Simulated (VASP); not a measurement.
A run of VASP 6.6.1 is set up as follows.

INCAR

```
SYSTEM = CdS
PREC = Accurate
ENCUT = 500
EDIFF = 1E-6
ISMEAR = 0
SIGMA = 0.02
LREAL = .False.
LASPH = .True.
NELM = 120
ALGO = Normal
ISIF = 2
LWAVE = .False.
LCHARG = .False.
GGA = PE
NBANDS = 26
GGA_COMPAT = .False.
```

KPOINTS

```
Automatic mesh
0
Gamma
  9 9 4
  0 0 0
```

Contents of POSCAR:

```
CdS
1.0
    4.1500000000      0.0000000000      0.0000000000
   -2.0750000000      3.5940054257      0.0000000000
    0.0000000000      0.0000000000      6.7370000000
Cd S
2 2
Direct
    0.3333333333      0.6666666667     -0.0010301723
    0.6666666667      0.3333333333      0.4989698277
    0.3333333333      0.6666666667      0.3760301723
    0.6666666667      0.3333333333      0.8760301723
```

Potentials or basis: VASP PAW PBE potentials, release 64 (Cd, S).

Run with:

```bash
$ cat potpaw_PBE.64/Cd/POTCAR potpaw_PBE.64/S/POTCAR > POTCAR
$ mpirun -np 1 vasp_std > vasp.out
```

Question: Predict the band gap on the k mesh.

Answer: 1.20 eV.

Question: What does it give for the pressure?

Answer: 2.4 GPa.

Stress tensor (GPa, compression positive):
```
2.35 0.00 0.00
0.00 2.35 0.00
0.00 0.00 2.48
```

As with any semilocal functional, this PBE gap is likely too small.

Timing: the PBE single point behind this (4 atoms in its input) needed 3 min on one MPI rank of Intel Xeon 8481C. The host was shared with other jobs, which can slow a run.
